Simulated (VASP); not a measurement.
Wanted: the native input for a VASP 6.6.1 run.

```yaml
Task: single point
Functional: LDA
Potentials_or_basis: VASP PAW LDA potentials, release 64 (Ti_sv)
Cutoff: 500 eV
k_mesh: 9 × 9 × 5
Occupations: methfessel-paxton, width 0.1 eV
Spin: no spin polarisation
Dipole_correction: no
Further_INCAR_settings: ALGO = Normal; EDIFF = 1e-06; NBANDS = 19
```

The structure of Ti lies in POSCAR:

```
Ti
1.0
    2.9500000000      0.0000000000      0.0000000000
   -1.4750000000      2.5547750000      0.0000000000
    0.0000000000      0.0000000000      4.6800000000
Ti
2
Direct
    0.3333333333      0.6666666667      0.2500000000
    0.6666666667      0.3333333333      0.7500000000
```

One way to write it, as run:

INCAR

```
SYSTEM = Ti
ALGO = Normal
EDIFF = 1E-6
ENCUT = 500
GGA = CA
GGA_COMPAT = .FALSE.
ISIF = 2
ISMEAR = 1
LASPH = .TRUE.
LCHARG = .TRUE.
LELF = .TRUE.
LREAL = .FALSE.
LVHAR = .TRUE.
LWAVE = .FALSE.
NBANDS = 19
NELM = 120
PREC = Accurate
SIGMA = 0.1
```

KPOINTS

```
k-points
0
G
  9 9 5
  0 0 0
```

Potentials or basis: VASP PAW LDA potentials, release 64 (Ti_sv).

The run is started by

```console
$ cat potpaw_LDA.64/Ti_sv/POTCAR > POTCAR
$ mpirun -np 1 vasp_std > vasp.out
```

Results of the run:

The pressure is -10.0 GPa. The band gap on the k mesh is zero (bands 12 and 13 overlap by 1.02 eV).

Caveat: the cell stands under tension.

It took 9 s on 1 thread of Intel Xeon 8481C, on a shared host, peak memory 0.14 GiB.
